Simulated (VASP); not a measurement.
# SiO2 (Cristobalite) in VASP: settings compared

SiO2 (Cristobalite) is run at these levels: PBE, BLYP; tasks: single point.

Everything below comes from runs of VASP 6.6.1. Logs are shortened: lines on timing, memory, paths and dates and some standing lists are left out, and cuts for length are marked.

### 1 The cell of the first run

The structure is orthorhombic, space group C222_1 (No. 20). The conventional cell has a = 7.010 Å, b = 7.081 Å, c = 6.963 Å, α = 90.00°, β = 90.00°, γ = 90.00°. Si (site symmetry 2) has 4 O at 1.63 Å within 2.2 Å. Within 2.2 Å of Si (site symmetry 2) lie 4 O at 1.63 Å. Within 2.2 Å of O (site symmetry 1) lie 2 Si at 1.63 Å. Within 2.2 Å of O (site symmetry 1) lie 2 Si at 1.63 Å.

### 2 Single point, PBE

File INCAR:

```
  PREC = Accurate
  ENCUT = 600
  EDIFF = 1E-6
  ISMEAR = -1
  SIGMA = 0.05
  LREAL = False
  LASPH = True
  NELM = 120
  ALGO = Normal
  ISIF = 2
  LWAVE = False
  LCHARG = False
  GGA = PE
  NBANDS = 44
  GGA_COMPAT = False
```

File KPOINTS:

```
regular mesh
0
Gamma
  5 5 3
```

File POSCAR:

```
SiO2
1.0
    4.9820000000     -0.0249100000      0.0000000000
   -0.0249100000      4.9820000000      0.0000000000
    0.0000000000      0.0000000000      6.9630000000
Si O
4 8
Direct
    0.8034014192      0.1965985808      0.7500000000
    0.6955524238      0.6955524238      0.5000000000
    0.1965985808      0.8034014192      0.2500000000
    0.3044475762      0.3044475762      0.0000000000
    0.1138459727      0.2383015455      0.8161760218
    0.2636877350      0.6141192724      0.0663610429
    0.8861540273      0.7616984545      0.3161760218
    0.7363122650      0.3858807276      0.5663610429
    0.6141192724      0.2636877350      0.9336389571
    0.7616984545      0.8861540273      0.6838239782
    0.3858807276      0.7363122650      0.4336389571
    0.2383015455      0.1138459727      0.1838239782
```

Potentials or basis: VASP PAW PBE potentials, release 64 (Si, O).

Launch:

```sh
> cat potpaw_PBE.64/Si/POTCAR potpaw_PBE.64/O/POTCAR > POTCAR
> mpirun -np 1 vasp_std > vasp.out
```

OUTCAR:

```text
PREC = Accurate
   ENCUT = 600
   EDIFF = 1E-6
   ISMEAR = -1
   LREAL = False
   LASPH = True
   NELM = 120
   ISIF = 2
   GGA = PE

 ion  position               nearest neighbor table
   1  0.803  0.197  0.750-   5 1.63  10 1.63   9 1.63   8 1.63   4 3.09   2 3.09   4 3.09   2 3.09

   2  0.696  0.696  0.500-   8 1.63  11 1.63  10 1.63   7 1.63   3 3.09   1 3.09   1 3.09   3 3.09

   3  0.197  0.803  0.250-   7 1.63  12 1.63  11 1.63   6 1.63   4 3.09   2 3.09   4 3.09   2 3.09

   4  0.304  0.304  0.000-   6 1.63   9 1.63   5 1.63  12 1.63   3 3.09   1 3.09   1 3.09   3 3.09

   5  0.114  0.238  0.816-   1 1.63   4 1.63
   6  0.264  0.614  0.066-   4 1.63   3 1.63
   7  0.886  0.762  0.316-   3 1.63   2 1.63
   8  0.736  0.386  0.566-   2 1.63   1 1.63
   9  0.614  0.264  0.934-   4 1.63   1 1.63
  10  0.762  0.886  0.684-   1 1.63   2 1.63
  11  0.386  0.736  0.434-   2 1.63   3 1.63
  12  0.238  0.114  0.184-   3 1.63   4 1.63

  LATTYP: Found a base centered orthorhombic cell.
 ALAT       =     7.0103839079
 B/A-ratio  =     1.0100502513
 C/A-ratio  =     0.9932408969

  Lattice vectors:

 A1 = (   4.9820000000,  -0.0249100000,   0.0000000000)
 A2 = (  -0.0249100000,   4.9820000000,   0.0000000000)
 A3 = (   0.0000000000,   0.0000000000,   6.9630000000)

Analysis of symmetry for initial positions (statically):
=====================================================================
 Subroutine PRICEL returns:
 Original cell was already a primitive cell.

 Routine SETGRP: Setting up the symmetry group for a
 base centered orthorhombic supercell.

 Subroutine GETGRP returns: Found  4 space group operations
 (whereof  2 operations were pure point group operations)
 out of a pool of  8 trial point group operations.

The static configuration has the point symmetry C_2 .
 The point group associated with its full space group is D_2 .

Analysis of symmetry for dynamics (positions and initial velocities):
=====================================================================
 Subroutine PRICEL returns:
 Original cell was already a primitive cell.

 Routine SETGRP: Setting up the symmetry group for a
 base centered orthorhombic supercell.

 Subroutine GETGRP returns: Found  4 space group operations
 (whereof  2 operations were pure point group operations)
 out of a pool of  8 trial point group operations.

The dynamic configuration has the point symmetry C_2 .
 The point group associated with its full space group is D_2 .

 Subroutine INISYM returns: Found  4 space group operations
 (whereof  2 operations are pure point group operations),
 and found     1 'primitive' translations

----------------------------------------------------------------------------------------

                                     Primitive cell

  volume of cell :     172.8196

  direct lattice vectors                    reciprocal lattice vectors
     4.982000000 -0.024910000  0.000000000     0.200727620  0.001003638  0.000000000
    -0.024910000  4.982000000  0.000000000     0.001003638  0.200727620  0.000000000
     0.000000000  0.000000000  6.963000000     0.000000000  0.000000000  0.143616257

  length of vectors
     4.982062275  4.982062275  6.963000000     0.200730129  0.200730129  0.143616257

  position of ions in fractional coordinates (direct lattice)
     0.803401419  0.196598581  0.750000000
     0.695552424  0.695552424  0.500000000
     0.196598581  0.803401419  0.250000000
     0.304447576  0.304447576  0.000000000
     0.113845973  0.238301546  0.816176022
     0.263687735  0.614119272  0.066361043
     0.886154027  0.761698454  0.316176022
     0.736312265  0.385880728  0.566361043
     0.614119272  0.263687735  0.933638957
     0.761698454  0.886154027  0.683823978
     0.385880728  0.736312265  0.433638957
     0.238301546  0.113845973  0.183823978

  ion indices of the primitive-cell ions
   primitive index   ion index
                 1           1
                 2           2
                 3           3
                 4           4
                 5           5
                 6           6
                 7           7
                 8           8
                 9           9
                10          10
                11          11
                12          12

----------------------------------------------------------------------------------------

 KPOINTS: regular mesh

Automatic generation of k-mesh.
 Grid dimensions read from file:
 generate k-points for:    5    5    3

 Generating k-lattice:

  Cartesian coordinates                     Fractional coordinates (reciprocal lattice)
     0.040145524  0.000200728  0.000000000     0.200000000  0.000000000  0.000000000
     0.000200728  0.040145524  0.000000000     0.000000000  0.200000000  0.000000000
     0.000000000  0.000000000  0.047872086     0.000000000  0.000000000  0.333333333

  Length of vectors
     0.040146026  0.040146026  0.047872086

  Shift w.r.t. Gamma in fractional coordinates (k-lattice)
     0.000000000  0.000000000  0.000000000

 Subroutine IBZKPT returns following result:
 ===========================================

 Found     18 irreducible k-points:

 Following reciprocal coordinates:
            Coordinates               Weight
  0.000000  0.000000  0.000000      1.000000
  0.200000 -0.000000  0.000000      4.000000
  0.400000 -0.000000  0.000000      4.000000
  0.200000  0.200000  0.000000      2.000000
  0.400000  0.200000  0.000000      4.000000
 -0.400000  0.200000  0.000000      4.000000
[... 10 lines left out ...]
  0.400000  0.400000  0.333333      4.000000
 -0.400000  0.400000  0.333333      4.000000
   k-points           NKPTS =     18   k-points in BZ     NKDIM =     18   number of bands    NBANDS=     44
   number of dos      NEDOS =    301   number of ions     NIONS =     12
   total plane-waves  NPLWV =  89600
   dimension x,y,z NGX =    40 NGY =   40 NGZ =   56
   dimension x,y,z NGXF=    80 NGYF=   80 NGZF=  112
   ions per type =               4   8
   NGX,Y,Z   is equivalent  to a cutoff of  13.35, 13.35, 13.37 a.u.
   NGXF,Y,Z  is equivalent  to a cutoff of  26.70, 26.70, 26.74 a.u.
 SYSTEM =  unknown system
   PREC   = accura    normal or accurate (medium, high low for compatibility)
   ISTART =      0    job   : 0-new  1-cont  2-samecut
   ICHARG =      2    charge: 1-file 2-atom 10-const
   ISPIN  =      1    spin polarized calculation?
   LNONCOLLINEAR =      F non collinear calculations
   LSORBIT =      F    spin-orbit coupling
   LASPH  =      T    aspherical Exc in radial PAW
   ENCUT  =  600.0 eV  44.10 Ry    6.64 a.u.   9.95  9.95 13.91*2*pi/ulx,y,z
   NELM   =    120;   NELMIN=  2; NELMDL= -5     # of ELM steps
   EDIFF  = 0.1E-05   stopping-criterion for ELM
   LREAL  =      F    real-space projection
   EDIFFG = 0.1E-04   stopping-criterion for IOM
   NSW    =      0    number of steps for IOM
   IBRION =     -1    ionic relax: 0-MD 1-quasi-New 2-CG
   NFREE  =      0    steps in history (QN), initial steepest desc. (CG)
   ISIF   =      2    stress and relaxation
   ISYM   =      2    0-nonsym 1-usesym 2-fastsym
   POTIM  = 0.5000    time-step for ionic-motion
   TEBEG  =    0.0;   TEEND  =   0.0 temperature during run
   PSTRESS=    0.0 pullay stress
   NELECT =      64.0000    total number of electrons
   NUPDOWN=      -1.0000    fix difference up-down
   EMIN   =  10.00;   EMAX   =-10.00  energy-range for DOS
   EFERMI =   0.00;   METHOD = LEGACY
   ISMEAR =    -1;   SIGMA  =   0.05  broadening in eV -4-tet -1-fermi 0-gaus
   EFERMI_NEDOS =   21; number of points for ismear=-14 and -15
   IALGO  =     38    algorithm
   IMIX   =      4    mixing-type and parameters
     AMIX     =   0.40;   BMIX     =  1.00
     AMIX_MAG =   1.60;   BMIX_MAG =  1.00
  volume/ion in A,a.u.               =      14.40        97.19
  Fermi-wavevector in a.u.,A,eV,Ry     =   1.175630  2.221618 18.804678  1.382105
  Thomas-Fermi vector in A             =   2.312007
   LORBIT       =      0    0 simple, 1 ext, 2 COOP (PROOUT), +10 PAW based schemes
   GGA     = PE    functional components
   LHFCALC =     F    Hartree Fock is set to
   AEXX    =    0.0000 exact exchange contribution
   IVDW    =     0    specifies the selected vdW correction
   LEPSILON=     F    determine dielectric tensor
   LRPA    =     F    only Hartree local field effects (RPA)
 non-spin polarized calculation
  energy-cutoff  :      600.00
  volume of cell :      172.82
 maximum number of plane-waves:      5779
   NGX = 19   NGY = 19   NGZ = 27

 number of electron      63.9999990 magnetization

 Free energy of the ion-electron system (eV)
  ---------------------------------------------------
  ext. energy  EPLUGINS =         0.00000000
  ---------------------------------------------------
  free energy    TOTEN  =       -94.93029928 eV

  energy without entropy =      -94.93029928  energy(sigma->0) =      -94.93029928

 E-fermi :   1.1849     XC(G=0):  -8.4370

 val. band max:        0.0848442195   @ k =   0.0000   0.0000   0.0000
 cond. band min:       5.6965611121   @ k =   0.0000   0.0000   0.0000
 fundamental gap:      5.6117168926
 Fermi energy:         1.1849489686

 k-point     1 :       0.0000    0.0000    0.0000
  band No.  band energies     occupation
      1     -19.2627      2.00000
      2     -18.3813      2.00000
      3     -18.3808      2.00000
      4     -17.2591      2.00000
      5     -17.1901      2.00000
      6     -17.1890      2.00000
[... 36 lines left out ...]
     43      11.3424      0.00000
     44      11.6559      0.00000
[... 758 lines left out ...]
      4     -18.0640      2.00000
      5     -17.2673      2.00000
      6     -17.2652      2.00000
[... 36 lines left out ...]
     43      10.7278      0.00000
     44      10.9086      0.00000

------------------------ aborting loop because EDIFF is reached ----------------------------------------

  FORCE on cell =-STRESS in cart. coord.  units (eV):
  Direction    XX          YY          ZZ          XY          YZ          ZX
  --------------------------------------------------------------------------------------
  -------------------------------------------------------------------------------------
  Total        1.1943715      1.1943715      0.6573364      0.2688081      0.0000000     -0.0000000
  in kB       11.0727890     11.0727890      6.0940399      2.4920684      0.0000000     -0.0000000
  external PRESSURE =       9.4132060 kB  Pullay stress =       0.0000000 kB

 VOLUME and BASIS-vectors are now :
 -----------------------------------------------------------------------------
  energy-cutoff  :      600.00
  volume of cell :      172.82
      direct lattice vectors                 reciprocal lattice vectors
     4.982000000 -0.024910000  0.000000000     0.200727620  0.001003638  0.000000000
    -0.024910000  4.982000000  0.000000000     0.001003638  0.200727620  0.000000000
     0.000000000  0.000000000  6.963000000     0.000000000  0.000000000  0.143616257

 POSITION                                       TOTAL-FORCE (eV/Angst)
 -----------------------------------------------------------------------------------
      3.99765      0.95944      5.22225         0.020926     -0.020926     -0.000000
      3.44792      3.44792      3.48150        -0.020403     -0.020403     -0.000000
      0.95944      3.99765      1.74075        -0.020926      0.020926     -0.000000
      1.50917      1.50917      0.00000         0.020403      0.020403     -0.000000
      0.56124      1.18438      5.68303        -0.006314      0.000883      0.004002
      1.29839      3.05297      0.46207        -0.000637     -0.005816      0.004019
      4.39585      3.77271      2.20153         0.006314     -0.000883      0.004002
      3.65870      1.90412      3.94357         0.000637      0.005816      0.004019
      3.05297      1.29839      6.50093        -0.005816     -0.000637     -0.004019
      3.77271      4.39585      4.76147        -0.000883      0.006314     -0.004002
      1.90412      3.65870      3.01943         0.005816      0.000637     -0.004019
      1.18438      0.56124      1.27997         0.000883     -0.006314     -0.004002
 -----------------------------------------------------------------------------------
    total drift:                               -0.000000      0.000000     -0.000000

  FREE ENERGIE OF THE ION-ELECTRON SYSTEM (eV)
  ---------------------------------------------------
  free  energy   TOTEN  =       -94.9302992806 eV

  energy  without entropy=      -94.9302992806  energy(sigma->0) =      -94.93029928
```

Wall time 1.9 min (1 thread of Intel Xeon Platinum 8375C at 2.90GHz (Ice Lake), shared host); peak memory 0.33 GiB.

Results:

```yaml
Free_energy: -94.9303 eV
Pressure: 0.9 GPa
Largest_force: 0.030 eV/Å
Band_gap_on_the_k_mesh: 5.61 eV, direct
```

Forces in eV/Å, atoms in the order of the input:
```
Si   0.021 -0.021  0.000
Si  -0.020 -0.020  0.000
Si  -0.021  0.021  0.000
Si   0.020  0.020  0.000
O   -0.006  0.001  0.004
O   -0.001 -0.006  0.004
O    0.006 -0.001  0.004
O    0.001  0.006  0.004
O   -0.006 -0.001 -0.004
O   -0.001  0.006 -0.004
O    0.006  0.001 -0.004
O    0.001 -0.006 -0.004
```

Levels at points of the mesh, in eV from the valence-band top:
| k point | band 28 | band 29 | band 30 | band 31 | band 32 | band 33 | band 34 | band 35 | band 36 | band 37 |
| --- | --- | --- | --- | --- | --- | --- | --- | --- | --- | --- |
| (0.00, 0.00, 0.00) | -1.24 | -0.66 | -0.34 | -0.32 | 0.00 | 5.61 | 8.73 | 8.77 | 9.14 | 9.15 |

### 3 Single point, PBE

File INCAR:

```
SYSTEM = SiO2
PREC = Accurate
ENCUT = 600
EDIFF = 1E-6
ISMEAR = 0
SIGMA = 0.012
LREAL = .FALSE.
LASPH = .TRUE.
NELM = 120
ALGO = Normal
ISIF = 2
LWAVE = .FALSE.
LCHARG = .FALSE.
GGA = PE
NBANDS = 44
GGA_COMPAT = .FALSE.
```

File KPOINTS:

```
regular mesh
0
G
  6 6 4
  0 0 0
```

File POSCAR:

```
SiO2
1.0
    4.9820000000      0.0000000000      0.0000000000
    0.0000000000      4.9820000000      0.0000000000
    0.0000000000      0.0000000000      6.9630000000
Si O
4 8
Direct
    0.7989700000      0.2010300000      0.7500000000
    0.7010300000      0.7010300000      0.5000000000
    0.2010300000      0.7989700000      0.2500000000
    0.2989700000      0.2989700000      0.0000000000
    0.1034700000      0.2398900000      0.8218700000
    0.2601100000      0.6034700000      0.0718700000
    0.8965300000      0.7601100000      0.3218700000
    0.7398900000      0.3965300000      0.5718700000
    0.6034700000      0.2601100000      0.9281300000
    0.7601100000      0.8965300000      0.6781300000
    0.3965300000      0.7398900000      0.4281300000
    0.2398900000      0.1034700000      0.1781300000
```

Potentials or basis: VASP PAW PBE potentials, release 64 (Si, O).

Launch:

```sh
> cat potpaw_PBE.64/Si/POTCAR potpaw_PBE.64/O/POTCAR > POTCAR
> mpirun -np 1 vasp_std > vasp.out
```

It took 3.5 min on 1 thread of Intel Xeon Platinum 8259CL at 2.50GHz (Skylake/Cascade Lake), shared host; peak memory 0.39 GiB.

It converged, with:

* Free energy: -94.8350 eV
* Pressure: 6.2 GPa
* Largest force: 0.402 eV/Å
* Band gap on the k mesh: 5.76 eV, direct

Forces in eV/Å, atoms in the order of the input:
```
Si   0.119 -0.119  0.000
Si  -0.119 -0.119  0.000
Si  -0.119  0.119  0.000
Si   0.119  0.119  0.000
O    0.089 -0.079 -0.384
O    0.079  0.089 -0.384
O   -0.089  0.079 -0.384
O   -0.079 -0.089 -0.384
O    0.089  0.079  0.384
O    0.079 -0.089  0.384
O   -0.089 -0.079  0.384
O   -0.079  0.089  0.384
```

Stress tensor (GPa, compression positive):
```
5.98 0.00 0.00
0.00 5.98 0.00
0.00 0.00 6.59
```

Levels at points of the mesh, in eV from the valence-band top:
| k point | band 30 | band 31 | band 32 | band 33 | band 34 | band 35 |
| --- | --- | --- | --- | --- | --- | --- |
| (0.00, 0.00, 0.00) | -0.27 | -0.27 | 0.00 | 5.76 | 8.87 | 8.87 |
| (0.50, 0.00, 0.00) | -0.65 | -0.47 | -0.47 | 7.81 | 7.81 | 9.32 |
| (0.50, 0.50, 0.00) | -0.60 | -0.55 | -0.55 | 8.77 | 8.77 | 8.91 |
| (0.00, 0.00, 0.50) | -0.51 | -0.39 | -0.39 | 7.00 | 7.00 | 9.51 |
| (0.50, 0.00, 0.50) | -0.94 | -0.17 | -0.17 | 8.14 | 8.14 | 8.97 |
| (0.50, 0.50, 0.50) | -0.64 | -0.64 | -0.64 | 9.29 | 9.29 | 9.29 |

A k mesh can miss the band edges. Expect the measured gap to be larger: semilocal functionals such as PBE lack the derivative discontinuity.

### 4 Single point, BLYP

This run uses another cell than the first one, of 16.02 Å³/atom, 1.113 times its volume.

File INCAR:

```
SYSTEM = SiO2
  PREC = Accurate
  ENCUT = 600
  EDIFF = 1E-6
  ISMEAR = -1
  SIGMA = 0.05
  LREAL = .FALSE.
  LASPH = .TRUE.
  NELM = 120
  ALGO = Normal
  ISIF = 2
  LWAVE = .FALSE.
  LCHARG = .TRUE.
  GGA = B5
  ALDAX = 1.0
  AGGAX = 1.0
  AGGAC = 1.0
  ALDAC = 0.0
  LELF = .TRUE.
  LVHAR = .TRUE.
  NBANDS = 44
  GGA_COMPAT = .FALSE.
```

File KPOINTS:

```
Automatic mesh
0
G
  6 6 4
  0 0 0
```

File POSCAR:

```
SiO2
1.0
    5.1560140501      0.0000000000      0.0000000000
    0.0000000000      5.1560140501      0.0000000000
    0.0000000000      0.0000000000      7.2330972007
Si O
4 8
Direct
    0.7858206137      0.2141793863      0.7500000000
    0.7141793863      0.7141793863      0.5000000000
    0.2141793863      0.7858206137      0.2500000000
    0.2858206137      0.2858206137      0.0000000000
    0.0764249784      0.2440312648      0.8346349549
    0.2559687352      0.5764249784      0.0846349549
    0.9235750216      0.7559687352      0.3346349549
    0.7440312648      0.4235750216      0.5846349549
    0.5764249784      0.2559687352      0.9153650451
    0.7559687352      0.9235750216      0.6653650451
    0.4235750216      0.7440312648      0.4153650451
    0.2440312648      0.0764249784      0.1653650451
```

Launch:

```sh
> cat potpaw_PBE.64/Si/POTCAR potpaw_PBE.64/O/POTCAR > POTCAR
> mpirun -np 1 vasp_std > vasp.out
```

Wall time 4.6 min (1 thread of Intel Xeon Platinum 8259CL at 2.50GHz (Skylake/Cascade Lake), shared host); peak memory 0.44 GiB.

The run converged. Its results:

```yaml
Free_energy: -91.4611 eV
Pressure: 0.5 GPa
Largest_force: 0.026 eV/Å
Band_gap_on_the_k_mesh: 5.45 eV, direct
```

Forces in eV/Å, atoms in the order of the input:
```
Si   0.011 -0.011  0.000
Si  -0.011 -0.011  0.000
Si  -0.011  0.011  0.000
Si   0.011  0.011  0.000
O    0.016 -0.002 -0.020
O    0.002  0.016 -0.020
O   -0.016  0.002 -0.020
O   -0.002 -0.016 -0.020
O    0.016  0.002  0.020
O    0.002 -0.016  0.020
O   -0.016 -0.002  0.020
O   -0.002  0.016  0.020
```

Levels at points of the mesh, in eV from the valence-band top:
```
           k point  band 30  band 31  band 32  band 33  band 34  band 35
(0.00, 0.00, 0.00)    -0.17    -0.17     0.00     5.45     8.58     8.58
(0.50, 0.00, 0.00)    -0.64    -0.38    -0.38     7.36     7.36     9.08
(0.50, 0.50, 0.00)    -0.59    -0.57    -0.57     8.41     8.41     8.49
(0.00, 0.00, 0.50)    -0.44    -0.39    -0.39     6.58     6.58     9.19
(0.50, 0.00, 0.50)    -0.92    -0.12    -0.12     7.60     7.60     8.49
(0.50, 0.50, 0.50)    -0.67    -0.67    -0.67     8.94     8.94     8.94
```

Caveat: the PAW data sets were made with another functional, which shifts forces and pressure a little.

### 5 Summary

```csv
level,cell,k mesh,smearing,gap on the mesh (eV),pressure (GPa),largest force (eV/Å)
PBE,"a = 4.982, b = 4.982, c = 6.963 Å, angles 90.0, 90.0, 90.6°, 12 atoms",5 × 5 × 3,fermi-dirac 0.05 eV,5.61,0.9,0.03
PBE,"a = 4.982, b = 4.982, c = 6.963 Å, 12 atoms",6 × 6 × 4,gaussian 0.012 eV,5.76,6.2,0.40
BLYP,"a = 5.156, b = 5.156, c = 7.233 Å, 12 atoms",6 × 6 × 4,fermi-dirac 0.05 eV,5.45,0.5,0.03
```

Alike in all rows: task single point; potentials or basis VASP PAW PBE potentials, release 64 (Si, O); no spin polarisation; cutoff (eV) 600.

Caveats: the PAW data sets were made with another functional, which shifts forces and pressure a little (some runs).

Absolute energies hang on the potentials; compare differences alone.
